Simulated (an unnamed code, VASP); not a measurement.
# InAs in VASP and in the unnamed code

File INCAR:

```
ALGO     = Normal         # electronic algorithm
EDIFF    = 1E-6           # SCF threshold, eV
EDIFFG   = -0.01          # ionic threshold
ENCUT    = 600            # plane-wave cutoff, eV
GGA      = PE             # functional
IBRION   = 2              # ionic algorithm
ISIF     = 3              # what is computed and relaxed
ISMEAR   = 0              # smearing method
LASPH    = True           # aspherical terms in the spheres
LCHARG   = False          # write CHGCAR
LREAL    = False          # projectors in reciprocal space
LWAVE    = False          # write WAVECAR
NELM     = 100            # most SCF steps
NSW      = 100            # ionic steps
PREC     = Accurate       # precision mode
SIGMA    = 0.1            # smearing width, eV
```

File KPOINTS:

```
k-points
0
Gamma
  24 24 10
```

POSCAR

```
InAs
1.0
    3.1204530052      0.0000000000      0.0000000000
   -1.5602265026      2.7023915739      0.0000000000
    0.0000000000      0.0000000000      5.5392656903
In As
1 1
Direct
    0.0000000000      0.0000000000      0.0000000000
    0.0000000000      0.0000000000      0.5000000000
```

Input for the unnamed code:

```yaml
crystal:
  lattice:
    - [3.1204530052, 0.0, 0.0]
    - [-1.5602265026, 2.7023915739, 0.0]
    - [0.0, 0.0, 5.5392656903]
  atoms:
    - { symbol: In, position: [0.0, 0.0, 0.0] }
    - { symbol: As, position: [0.0, 0.0, 0.5] }
basis:
  ecutwfc: 420
kpoints:
  mp_grid: { grid: [24, 24, 10] }
hamiltonian:
  xc: pbe
scf:
  occupations: { method: gaussian, width: 0.1 }
output:
  forces: true
  stress: true
  eigenvalues: true
relax:
  adjacent_minimum: "off"
  f_tol: 0.01
  max_steps: 80
  cell: { stress_tol: 0.05 }
```

Alike in both runs: task relaxation of cell and atoms; functional PBE; k mesh 24 × 24 × 10; occupations gaussian, width 0.1 eV; no spin polarisation.

|  | VASP | unnamed code |
| --- | --- | --- |
| version | VASP 6.6.1 | unnamed code |
| potentials or method | VASP PAW PBE potentials, release 64 (In_d, As) | scalar-relativistic, plane waves, PAW |
| plane-wave cutoff (eV) | 600 | 420 |
| valence electrons in the cell | 18 | 28 |

VASP gave:

```
gap on the k mesh at the Fermi level, each at its own relaxed structure (eV)  : none
relaxed volume (Å³/atom)                                                      : 23.20
relaxed length of the cell vector where the two differ most in proportion (Å) : 5.797
```

Question: Estimate the unnamed code's values.

Answer: gap on the k mesh at the Fermi level, each at its own relaxed structure (eV): none; relaxed volume (Å³/atom): 23.19; relaxed length of the cell vector where the two differ most in proportion (Å): 5.796.

A gap of «none» marks a metal or a gap that the smearing closes. VASP's potentials hold 18 valence electrons a cell and the unnamed code's 28, so a difference there can come from the potentials and not from the codes.

Cost of the runs:

- unnamed code: 84 s of wall time on 1 thread of an Arm Neoverse V2, started by `dft run input.yaml --threads 1 --pin off --max-ram 2560MiB --backend cpu --events-out ev --progress --plain --runs-dir out`.

Each time is that of a single run on a host shared with other jobs, which can slow it. The unnamed code's time covers its whole relaxation, of 5 steps. The unnamed code was a development build. These times show the scale of the cost.
